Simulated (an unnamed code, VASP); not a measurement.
**H3C2: VASP beside the unnamed code**

```
H C
1.0
     1.25938    0.72711    5.88938
    -1.25938    0.72711    5.88938
     0.00000   -1.45421    5.88938
H C
3 2
Direct
  0.00000 0.00000 0.00000
  0.25657 0.25657 0.25657
  0.74343 0.74343 0.74343
  0.37572 0.37572 0.37572
  0.62428 0.62428 0.62428
```

Alike in both runs: functional PBE; k mesh 18 × 18 × 18; occupations gaussian, width 0.1 eV; no spin polarisation.

The unnamed code relaxed the structure, and its values are those at the end. VASP's run is a single point on that final structure, the one shown.

|  | VASP | unnamed code |
| --- | --- | --- |
| version | VASP 6.6.1 | unnamed code |
| potentials or method | VASP PAW PBE potentials, release 64 (H, C) | scalar-relativistic, plane waves, PAW |
| plane-wave cutoff (eV) | 520 | 420 |
| valence electrons in the cell | 11 | 11 |

```csv
,VASP,unnamed code,unnamed code less VASP
gap on the k mesh at the Fermi level (eV),none,none,-
pressure (GPa),-0.1,0.0,+0.11
rms of the force components (eV/Å),0.004,0.000,-0.0037
```

A gap of «none» marks a metal or a gap that the smearing closes.

Time and hardware:

- unnamed code: 231 s of wall time on 1 thread of an Intel Xeon 6975P-C (Granite Rapids), started by `dft run input.yaml --threads 1 --pin off --max-ram 2560MiB --backend cpu --events-out ev --progress --plain --runs-dir out`.

Each run was timed once on a shared host, so it is rough. The unnamed code's time covers its whole relaxation, of 33 steps. The unnamed code was a development build. These times show the scale of the cost.
